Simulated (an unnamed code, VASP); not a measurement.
SnTe3: VASP beside the unnamed code

INCAR

```
PREC = Accurate
ENCUT = 600
EDIFF = 1E-6
ISMEAR = 0
SIGMA = 0.1
LREAL = F
LASPH = T
NELM = 100
ALGO = Normal
ISIF = 3
LWAVE = F
LCHARG = F
GGA = PE
IBRION = 2
NSW = 90
EDIFFG = -0.04
```

Contents of KPOINTS:

```
regular mesh
0
Gamma
  6 6 4
```

The input POSCAR:

```
SnTe3
1.0
    5.6110120100      0.0000000000      0.0000000000
   -2.8055060100      4.8592789400      0.0000000000
    0.0000000000      0.0000000000      5.3904511200
Sn Te
1 3
Direct
    0.0000000000      0.0000000000      0.0000000000
    0.5000000000      0.0000000000      0.0000000000
    0.0000000000      0.5000000000      0.0000000000
    0.5000000000      0.5000000000      0.0000000000
```

Input for the unnamed code:

```yaml
crystal:
  lattice:
    - [5.61101201, 0.0, 0.0]
    - [-2.80550601, 4.85927894, 0.0]
    - [0.0, 0.0, 5.39045112]
  atoms:
    - { symbol: Sn, position: [0.0, 0.0, 0.0] }
    - { symbol: Te, position: [0.5, 0.0, 0.0] }
    - { symbol: Te, position: [0.0, 0.5, 0.0] }
    - { symbol: Te, position: [0.5, 0.5, 0.0] }
basis:
  ecutwfc: 420
kpoints:
  mp_grid: { grid: [6, 6, 4] }
hamiltonian:
  xc: pbe
scf:
  occupations: { method: gaussian, width: 0.1 }
  lower_state_search: "off"
output:
  forces: true
  stress: true
  eigenvalues: true
relax:
  adjacent_minimum: "off"
  f_tol: 0.04
  max_steps: 70
  cell: { stress_tol: 0.4 }
```

Alike in both runs: task relaxation of cell and atoms; functional PBE; k mesh 6 × 6 × 4; occupations gaussian, width 0.1 eV; no spin polarisation.

```csv
,VASP,unnamed code
version,VASP 6.6.1,unnamed code
potentials or method,"VASP PAW PBE potentials, release 64 (Sn_d, Te), cutoff 600 eV","scalar-relativistic, plane waves, PAW"
valence electrons in the cell,32,62
```

|  | VASP | unnamed code | unnamed code less VASP |
| --- | --- | --- | --- |
| gap on the k mesh at the Fermi level, each at its own relaxed structure (eV) | none | none | - |
| relaxed volume (Å³/atom) | 47.61 | 48.28 | +0.675 |
| relaxed cell length with the largest relative difference (Å) | 5.388 | 5.465 | +0.0765 |

A gap of «none» marks a metal or a gap that the smearing closes. VASP's potentials hold 32 valence electrons a cell and the unnamed code's 62, so a difference there can come from the potentials and not from the codes.

Neither program's run includes spin-orbit coupling. Noted on VASP's run: the volume moved by over 15 %.

Cost of the runs:

|  | VASP | unnamed code |
| --- | --- | --- |
| wall time | not given | 22 s |
| run on | 1 core | 1 thread |
| processor | Intel Xeon 6975P-C (Granite Rapids) | Intel Xeon 6975P-C (Granite Rapids) |
| launch command | `mpirun -np 1 vasp_std > vasp.out` | `dft run input.yaml --threads 1 --pin off --max-ram 2560MiB --backend cpu --events-out ev --progress --plain --runs-dir out` |

Each run was timed once on a shared host, so it is rough. The unnamed code's time covers its whole relaxation, of 6 steps. The unnamed code was a development build. These times show the scale of the cost.
